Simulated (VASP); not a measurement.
# CdFeC4N4 (P-43m) in VASP: a series of runs

CdFeC4N4 is run at these levels: PBE; tasks: single point.

Program: VASP 6.6.1. These are calculated values, not measurements. Logs are shortened: lines on timing, memory, paths and dates and some standing lists are left out, and cuts for length are marked.

## (1) The cell of the first run

It takes space group P-43m (No. 215, cubic). The conventional cell has a = 6.011 Å, b = 6.011 Å, c = 6.011 Å, α = 90.00°, β = 90.00°, γ = 90.00°. Within 2.8 Å of Cd (site symmetry -43m) lie 4 N at 2.10 Å. Within 2.6 Å of Fe (site symmetry -43m) lie 4 C at 1.94 Å. Within 1.6 Å of C (site symmetry 3m) lie 1 N at 1.17 Å. N (site symmetry 3m) has 1 C at 1.17 Å within 1.6 Å.

## (2) Single point, PBE, collinear spin, ferromagnetic start

INCAR reads:

```
SYSTEM = CdFeC4N4
PREC = Accurate
ENCUT = 520
EDIFF = 1E-6
ISMEAR = 0
SIGMA = 0.1
LREAL = .False.
LASPH = .True.
NELM = 150
ALGO = Normal
ISIF = 2
LWAVE = .False.
LCHARG = .False.
ISPIN = 2
MAGMOM = 0 4 0 0 0 0 0 0 0 0
LORBIT = 11
LMAXMIX = 4
GGA = PE
NBANDS = 43
```

KPOINTS reads:

```
regular mesh
0
Gamma
  4 4 4
  0 0 0
```

POSCAR reads:

```
CdFeC4N4
1.0
    6.0107936500      0.0000000000      0.0000000000
    0.0000000000      6.0107936500      0.0000000000
    0.0000000000      0.0000000000      6.0107936500
Cd Fe C N
1 1 4 4
Direct
    0.5000000000      0.5000000000      0.5000000000
    0.0000000000      0.0000000000      0.0000000000
    0.1861492700      0.1861492700      0.1861492700
    0.1861492700      0.8138507300      0.8138507300
    0.8138507300      0.1861492700      0.8138507300
    0.8138507300      0.8138507300      0.1861492700
    0.2985304000      0.2985304000      0.2985304000
    0.2985304000      0.7014696000      0.7014696000
    0.7014696000      0.2985304000      0.7014696000
    0.7014696000      0.7014696000      0.2985304000
```

Potentials or basis: VASP PAW PBE potentials, release 64 (Cd, Fe, C, N).

Launch:

```console
> cat potpaw_PBE.64/Cd/POTCAR potpaw_PBE.64/Fe/POTCAR potpaw_PBE.64/C/POTCAR potpaw_PBE.64/N/POTCAR > POTCAR
> mpirun -np 1 vasp_std > vasp.out
```

OUTCAR:

```text
SYSTEM = CdFeC4N4
   PREC = Accurate
   ENCUT = 520
   EDIFF = 1E-6
   ISMEAR = 0
   LREAL = .False.
   LASPH = .True.
   NELM = 150
   ISIF = 2
   ISPIN = 2
   LORBIT = 11
   GGA = PE

 ion  position               nearest neighbor table
   1  0.500  0.500  0.500-   7 2.10   8 2.10   9 2.10  10 2.10
   2  0.000  0.000  0.000-   3 1.94   4 1.94   5 1.94   6 1.94
   3  0.186  0.186  0.186-   7 1.17   2 1.94
   4  0.186  0.814  0.814-   8 1.17   2 1.94
   5  0.814  0.186  0.814-   9 1.17   2 1.94
   6  0.814  0.814  0.186-  10 1.17   2 1.94
   7  0.299  0.299  0.299-   3 1.17   1 2.10
   8  0.299  0.701  0.701-   4 1.17   1 2.10
   9  0.701  0.299  0.701-   5 1.17   1 2.10
  10  0.701  0.701  0.299-   6 1.17   1 2.10

  LATTYP: Found a simple cubic cell.
 ALAT       =     6.0107936500

  Lattice vectors:

 A1 = (   6.0107936500,   0.0000000000,   0.0000000000)
 A2 = (   0.0000000000,   6.0107936500,   0.0000000000)
 A3 = (   0.0000000000,   0.0000000000,   6.0107936500)

Analysis of symmetry for initial positions (statically):
=====================================================================
 Subroutine PRICEL returns:
 Original cell was already a primitive cell.

 Routine SETGRP: Setting up the symmetry group for a
 simple cubic supercell.

 Subroutine GETGRP returns: Found 24 space group operations
 (whereof 24 operations were pure point group operations)
 out of a pool of 48 trial point group operations.

The static configuration has the point symmetry T_d .

Analysis of symmetry for dynamics (positions and initial velocities):
=====================================================================
 Subroutine PRICEL returns:
 Original cell was already a primitive cell.

 Routine SETGRP: Setting up the symmetry group for a
 simple cubic supercell.

 Subroutine GETGRP returns: Found 24 space group operations
 (whereof 24 operations were pure point group operations)
 out of a pool of 48 trial point group operations.

The dynamic configuration has the point symmetry T_d .

Analysis of structural, dynamic, and magnetic symmetry:
=====================================================================
 Subroutine PRICEL returns:
 Original cell was already a primitive cell.

 Routine SETGRP: Setting up the symmetry group for a
 simple cubic supercell.

 Subroutine GETGRP returns: Found 24 space group operations
 (whereof 24 operations were pure point group operations)
 out of a pool of 48 trial point group operations.

The overall configuration has the point symmetry T_d .

 Subroutine INISYM returns: Found 24 space group operations
 (whereof 24 operations are pure point group operations),
 and found     1 'primitive' translations

----------------------------------------------------------------------------------------

                                     Primitive cell

  volume of cell :     217.1678

  direct lattice vectors                    reciprocal lattice vectors
     6.010793650  0.000000000  0.000000000     0.166367381  0.000000000  0.000000000
     0.000000000  6.010793650  0.000000000     0.000000000  0.166367381  0.000000000
     0.000000000  0.000000000  6.010793650     0.000000000  0.000000000  0.166367381

  length of vectors
     6.010793650  6.010793650  6.010793650     0.166367381  0.166367381  0.166367381

  position of ions in fractional coordinates (direct lattice)
     0.500000000  0.500000000  0.500000000
     0.000000000  0.000000000  0.000000000
     0.186149270  0.186149270  0.186149270
     0.186149270  0.813850730  0.813850730
     0.813850730  0.186149270  0.813850730
     0.813850730  0.813850730  0.186149270
     0.298530400  0.298530400  0.298530400
     0.298530400  0.701469600  0.701469600
     0.701469600  0.298530400  0.701469600
     0.701469600  0.701469600  0.298530400

  ion indices of the primitive-cell ions
   primitive index   ion index
                 1           1
                 2           2
                 3           3
                 4           4
                 5           5
                 6           6
                 7           7
                 8           8
                 9           9
                10          10

----------------------------------------------------------------------------------------

 KPOINTS: regular mesh

Automatic generation of k-mesh.
 Grid dimensions read from file:
 generate k-points for:    4    4    4

 Generating k-lattice:

  Cartesian coordinates                     Fractional coordinates (reciprocal lattice)
     0.041591845  0.000000000  0.000000000     0.250000000  0.000000000  0.000000000
     0.000000000  0.041591845  0.000000000     0.000000000  0.250000000  0.000000000
     0.000000000  0.000000000  0.041591845     0.000000000  0.000000000  0.250000000

  Length of vectors
     0.041591845  0.041591845  0.041591845

  Shift w.r.t. Gamma in fractional coordinates (k-lattice)
     0.000000000  0.000000000  0.000000000

 Subroutine IBZKPT returns following result:
 ===========================================

 Found     10 irreducible k-points:

 Following reciprocal coordinates:
            Coordinates               Weight
  0.000000  0.000000  0.000000      1.000000
  0.250000  0.000000  0.000000      6.000000
  0.500000  0.000000  0.000000      3.000000
  0.250000  0.250000  0.000000     12.000000
  0.500000  0.250000  0.000000     12.000000
  0.500000  0.500000  0.000000      3.000000
  0.250000  0.250000  0.250000      8.000000
  0.500000  0.250000  0.250000     12.000000
  0.500000  0.500000  0.250000      6.000000
  0.500000  0.500000  0.500000      1.000000
   k-points           NKPTS =     10   k-points in BZ     NKDIM =     10   number of bands    NBANDS=     43
   number of dos      NEDOS =    301   number of ions     NIONS =     10
   total plane-waves  NPLWV = 110592
   dimension x,y,z NGX =    48 NGY =   48 NGZ =   48
   dimension x,y,z NGXF=    96 NGYF=   96 NGZF=   96
   ions per type =               1   1   4   4
   NGX,Y,Z   is equivalent  to a cutoff of  13.28, 13.28, 13.28 a.u.
   NGXF,Y,Z  is equivalent  to a cutoff of  26.55, 26.55, 26.55 a.u.
 SYSTEM =  CdFeC4N4
   PREC   = accura    normal or accurate (medium, high low for compatibility)
   ISTART =      0    job   : 0-new  1-cont  2-samecut
   ICHARG =      2    charge: 1-file 2-atom 10-const
   ISPIN  =      2    spin polarized calculation?
   LNONCOLLINEAR =      F non collinear calculations
   LSORBIT =      F    spin-orbit coupling
   LASPH  =      T    aspherical Exc in radial PAW
   ENCUT  =  520.0 eV  38.22 Ry    6.18 a.u.  11.18 11.18 11.18*2*pi/ulx,y,z
   NELM   =    150;   NELMIN=  2; NELMDL= -5     # of ELM steps
   EDIFF  = 0.1E-05   stopping-criterion for ELM
   LREAL  =      F    real-space projection
   EDIFFG = 0.1E-04   stopping-criterion for IOM
   NSW    =      0    number of steps for IOM
   IBRION =     -1    ionic relax: 0-MD 1-quasi-New 2-CG
   NFREE  =      0    steps in history (QN), initial steepest desc. (CG)
   ISIF   =      2    stress and relaxation
   ISYM   =      2    0-nonsym 1-usesym 2-fastsym
   POTIM  = 0.5000    time-step for ionic-motion
   TEBEG  =    0.0;   TEEND  =   0.0 temperature during run
   PSTRESS=    0.0 pullay stress
   NELECT =      56.0000    total number of electrons
   NUPDOWN=      -1.0000    fix difference up-down
   EMIN   =  10.00;   EMAX   =-10.00  energy-range for DOS
   EFERMI =   0.00;   METHOD = LEGACY
   ISMEAR =     0;   SIGMA  =   0.10  broadening in eV -4-tet -1-fermi 0-gaus
   EFERMI_NEDOS =   21; number of points for ismear=-14 and -15
   IALGO  =     38    algorithm
   IMIX   =      4    mixing-type and parameters
     AMIX     =   0.40;   BMIX     =  1.00
     AMIX_MAG =   1.60;   BMIX_MAG =  1.00
  volume/ion in A,a.u.               =      21.72       146.55
  Fermi-wavevector in a.u.,A,eV,Ry     =   1.042011  1.969115 14.773031  1.085787
  Thomas-Fermi vector in A             =   2.176657
   LORBIT       =     11    0 simple, 1 ext, 2 COOP (PROOUT), +10 PAW based schemes
   GGA     = PE    functional components
   LHFCALC =     F    Hartree Fock is set to
   AEXX    =    0.0000 exact exchange contribution
   IVDW    =     0    specifies the selected vdW correction
   LEPSILON=     F    determine dielectric tensor
   LRPA    =     F    only Hartree local field effects (RPA)
 spin polarized calculation
 Gauss-broadening in eV      SIGMA  =   0.10
  energy-cutoff  :      520.00
  volume of cell :      217.17
 maximum number of plane-waves:      5904
 NGX is ok and might be reduce to    48

 number of electron      56.0000012 magnetization       3.9996675

 Free energy of the ion-electron system (eV)
  ---------------------------------------------------
  ext. energy  EPLUGINS =         0.00000000
  ---------------------------------------------------
  free energy    TOTEN  =       -74.76383104 eV

  energy without entropy =      -74.70813188  energy(sigma->0) =      -74.73598146

 E-fermi :  -1.5584     XC(G=0):  -7.0180

 val. band max:       -1.5589928177   @ k =   0.2500   0.2500   0.2500
 cond. band min:      -1.5561704544   @ k =   0.0000   0.0000   0.0000
 fundamental gap:      0.0028223634
 Fermi energy:        -1.5584289101

 spin component 1

 k-point     1 :       0.0000    0.0000    0.0000
  band No.  band energies     occupation
      1     -19.1300      1.00000
      2     -19.0380      1.00000
      3     -19.0380      1.00000
      4     -19.0380      1.00000
      5     -10.2319      1.00000
      6     -10.2319      1.00000
[... 32 lines left out ...]
     39       3.9557      0.00000
[... 386 lines left out ...]
     39       4.1047      0.00000
     40       5.4742      0.00000
 Fermi energy:        -1.5584289101

 spin component 2

 k-point     1 :       0.0000    0.0000    0.0000
  band No.  band energies     occupation
      1     -19.0152      1.00000
      2     -18.9236      1.00000
      3     -18.9236      1.00000
      4     -18.9236      1.00000
      5     -10.1880      1.00000
      6     -10.1880      1.00000
[... 32 lines left out ...]
     39       4.0722      0.00000
[... 386 lines left out ...]
     39       4.1881      0.00000
     40       5.5963      0.00000
 [bands above 40 left out]

------------------------ aborting loop because EDIFF is reached ----------------------------------------

  FORCE on cell =-STRESS in cart. coord.  units (eV):
  Direction    XX          YY          ZZ          XY          YZ          ZX
  --------------------------------------------------------------------------------------
  -------------------------------------------------------------------------------------
  Total        4.8836945      4.8836945      4.8836945     -0.0000000      0.0000000     -0.0000000
  in kB       36.0299461     36.0299461     36.0299461     -0.0000000      0.0000000     -0.0000000
  external PRESSURE =      36.0299461 kB  Pullay stress =       0.0000000 kB

 VOLUME and BASIS-vectors are now :
 -----------------------------------------------------------------------------
  energy-cutoff  :      520.00
  volume of cell :      217.17
      direct lattice vectors                 reciprocal lattice vectors
     6.010793650  0.000000000  0.000000000     0.166367381  0.000000000  0.000000000
     0.000000000  6.010793650  0.000000000     0.000000000  0.166367381  0.000000000
     0.000000000  0.000000000  6.010793650     0.000000000  0.000000000  0.166367381

 POSITION                                       TOTAL-FORCE (eV/Angst)
 -----------------------------------------------------------------------------------
      3.00540      3.00540      3.00540         0.000000     -0.000000     -0.000000
      0.00000      0.00000      0.00000         0.000000     -0.000000     -0.000000
      1.11890      1.11890      1.11890         0.168783      0.168783      0.168783
      1.11890      4.89189      4.89189         0.168783     -0.168783     -0.168783
      4.89189      1.11890      4.89189        -0.168783      0.168783     -0.168783
      4.89189      4.89189      1.11890        -0.168783     -0.168783      0.168783
      1.79440      1.79440      1.79440        -0.462601     -0.462601     -0.462601
      1.79440      4.21639      4.21639        -0.462601      0.462601      0.462601
      4.21639      1.79440      4.21639         0.462601     -0.462601      0.462601
      4.21639      4.21639      1.79440         0.462601      0.462601     -0.462601
 -----------------------------------------------------------------------------------
    total drift:                                0.000000      0.000000     -0.000000

  FREE ENERGIE OF THE ION-ELECTRON SYSTEM (eV)
  ---------------------------------------------------
  free  energy   TOTEN  =       -74.7638310390 eV

  energy  without entropy=      -74.7081318757  energy(sigma->0) =      -74.73598146

 total charge

# of ion       s       p       d       tot
------------------------------------------
    1        0.358   0.411   9.616  10.385
    2        0.485   0.700   6.078   7.263
    3        0.965   1.631   0.000   2.596
    4        0.965   1.631   0.000   2.596
    5        0.965   1.631   0.000   2.596
    6        0.965   1.631   0.000   2.596
    7        1.301   2.592   0.000   3.893
    8        1.301   2.592   0.000   3.893
    9        1.301   2.592   0.000   3.893
   10        1.301   2.592   0.000   3.893
--------------------------------------------------
tot          9.906  18.002  15.694  43.603

 magnetization (x)

# of ion       s       p       d       tot
------------------------------------------
    1        0.000   0.000   0.010   0.010
    2        0.018   0.159   2.964   3.141
    3        0.007  -0.006   0.000   0.000
    4        0.007  -0.006   0.000   0.000
    5        0.007  -0.006   0.000   0.000
    6        0.007  -0.006   0.000   0.000
    7        0.005   0.077   0.000   0.081
    8        0.005   0.077   0.000   0.081
    9        0.005   0.077   0.000   0.081
   10        0.005   0.077   0.000   0.081
--------------------------------------------------
tot          0.064   0.440   2.974   3.478
```

It took 11 min on 1 thread of Intel Xeon 8481C, shared host; peak memory 0.5 GiB.

What came out:

```
Free energy                                           : -74.7638 eV
Pressure                                              : 3.6 GPa
Largest force                                         : 0.801 eV/Å
Band gap on the k mesh                                : zero (filled and empty bands overlap)
Net moment                                            : 4.00 μB per cell
Site moments                                          : Cd +0.01; Fe +3.14; C +0.00; N +0.08 μB
Valence electrons inside the program's atomic spheres : Cd 10.38; Fe 7.26; C 2.60; N 3.89
```

Forces in eV/Å, atoms in the order of the input:
```
Cd   0.000  0.000  0.000
Fe   0.000  0.000  0.000
C    0.169  0.169  0.169
C    0.169 -0.169 -0.169
C   -0.169  0.169 -0.169
C   -0.169 -0.169  0.169
N   -0.463 -0.463 -0.463
N   -0.463  0.463  0.463
N    0.463 -0.463  0.463
N    0.463  0.463 -0.463
```

Levels at points of the mesh, in eV from the Fermi level:
Spin up:
```tsv
k point	band 28	band 29	band 30	band 31	band 32	band 33
(0.00, 0.00, 0.00)	-1.11	-1.11	-1.11	4.01	4.01	4.01
(0.50, 0.00, 0.00)	-1.03	-0.86	-0.86	4.03	4.03	4.32
(0.50, 0.50, 0.00)	-1.04	-0.86	-0.86	4.24	4.35	4.39
(0.50, 0.50, 0.50)	-1.06	-1.06	-1.06	4.40	4.40	4.40
```
Spin down:
| k point | band 22 | band 23 | band 24 | band 25 | band 26 | band 27 | band 28 | band 29 | band 30 | band 31 |
| --- | --- | --- | --- | --- | --- | --- | --- | --- | --- | --- |
| (0.00, 0.00, 0.00) | -3.30 | -3.05 | -3.05 | -3.05 | 0.00 | 0.00 | 1.05 | 1.05 | 1.05 | 4.70 |
| (0.50, 0.00, 0.00) | -3.33 | -3.25 | -2.96 | -2.96 | -0.03 | 0.03 | 1.19 | 1.28 | 1.28 | 4.52 |
| (0.50, 0.50, 0.00) | -3.37 | -3.07 | -2.99 | -2.99 | -0.02 | 0.01 | 1.24 | 1.31 | 1.31 | 4.78 |
| (0.50, 0.50, 0.50) | -3.22 | -3.18 | -3.18 | -3.18 | 0.01 | 0.01 | 1.19 | 1.19 | 1.19 | 5.01 |

Caveat: the cell stands under pressure; a cell with one magnetic atom can't hold antiferromagnetic order, which such compounds often take. With open d or f shells a metallic result of PBE can be an artefact of self-interaction; +U or a hybrid may open a gap.

## (3) Single point, PBE, collinear spin, ferromagnetic start

This run uses another cell than the first one, of 23.38 Å³/atom.

INCAR reads:

```
PREC = Accurate
ENCUT = 520
EDIFF = 1E-6
ISMEAR = 0
SIGMA = 0.1
LREAL = False
LASPH = True
NELM = 150
ALGO = Normal
ISIF = 2
LWAVE = False
LCHARG = True
ISPIN = 2
MAGMOM = 0 4 0 0 0 0 0 0 0 0
LORBIT = 11
LMAXMIX = 4
GGA = PE
LELF = True
LVHAR = True
NBANDS = 43
```

KPOINTS reads:

```
Automatic mesh
0
Gamma
  4 4 4
```

POSCAR reads:

```
CdFeC4N4
1.0
    6.1607102528      0.0000000000      0.0000000000
    0.0000000000      6.1607102528      0.0000000000
    0.0000000000      0.0000000000      6.1607102528
Cd Fe C N
1 1 4 4
Direct
    0.5000000000      0.5000000000      0.5000000000
    0.0000000000      0.0000000000      0.0000000000
    0.1862151910      0.1862151910      0.1862151910
    0.1862151910      0.8137848090      0.8137848090
    0.8137848090      0.1862151910      0.8137848090
    0.8137848090      0.8137848090      0.1862151910
    0.2956272401      0.2956272401      0.2956272401
    0.2956272401      0.7043727599      0.7043727599
    0.7043727599      0.2956272401      0.7043727599
    0.7043727599      0.7043727599      0.2956272401
```

Potentials or basis: VASP PAW PBE potentials, release 64 (Cd, Fe, C, N).

Launch:

```console
> cat potpaw_PBE.64/Cd/POTCAR potpaw_PBE.64/Fe/POTCAR potpaw_PBE.64/C/POTCAR potpaw_PBE.64/N/POTCAR > POTCAR
> mpirun -np 1 vasp_std > vasp.out
```

It used 340 s of CPU time on 1 thread of Intel Xeon 8481C (shared host).

It converged, with:

```yaml
Free_energy: -75.0182 eV
Pressure: 0.8 GPa
Largest_force: 0.345 eV/Å
Band_gap_on_the_k_mesh: zero (filled and empty bands overlap)
Net_moment: 4.00 μB per cell
Site_moments: Cd +0.01; Fe +3.24; C +0.00; N +0.07 μB
Valence_electrons_inside_the_program's_atomic_spheres: Cd 10.26; Fe 7.10; C 2.59; N 3.88
```

Forces in eV/Å, atoms in the order of the input:
```
Cd   0.000  0.000  0.000
Fe   0.000  0.000  0.000
C   -0.199 -0.199 -0.199
C   -0.199  0.199  0.199
C    0.199 -0.199  0.199
C    0.199  0.199 -0.199
N    0.182  0.182  0.182
N    0.182 -0.182 -0.182
N   -0.182  0.182 -0.182
N   -0.182 -0.182  0.182
```

Levels at points of the mesh, in eV from the Fermi level:
Spin up:
| k point | band 27 | band 28 | band 29 | band 30 | band 31 | band 32 | band 33 | band 34 |
| --- | --- | --- | --- | --- | --- | --- | --- | --- |
| (0.00, 0.00, 0.00) | -2.29 | -1.27 | -1.27 | -1.27 | 3.87 | 3.87 | 3.87 | 4.34 |
| (0.50, 0.00, 0.00) | -2.26 | -1.24 | -1.08 | -1.08 | 3.92 | 3.92 | 4.20 | 4.32 |
| (0.50, 0.50, 0.00) | -2.23 | -1.25 | -1.08 | -1.08 | 4.01 | 4.27 | 4.29 | 4.29 |
| (0.50, 0.50, 0.50) | -2.22 | -1.24 | -1.24 | -1.24 | 4.27 | 4.27 | 4.27 | 4.65 |
Spin down:
```csv
k point,band 24,band 25,band 26,band 27,band 28,band 29
"(0.00, 0.00, 0.00)",-3.25,-3.25,0.00,0.00,1.05,1.05
"(0.50, 0.00, 0.00)",-3.14,-3.14,-0.03,0.03,1.14,1.24
"(0.50, 0.50, 0.00)",-3.18,-3.18,-0.01,0.01,1.20,1.26
"(0.50, 0.50, 0.50)",-3.27,-3.27,0.00,0.01,1.16,1.16
```

Caveat: a cell with one magnetic atom can't hold antiferromagnetic order, which such compounds often take. With open d or f shells a metallic result of PBE can be an artefact of self-interaction; +U or a hybrid may open a gap.
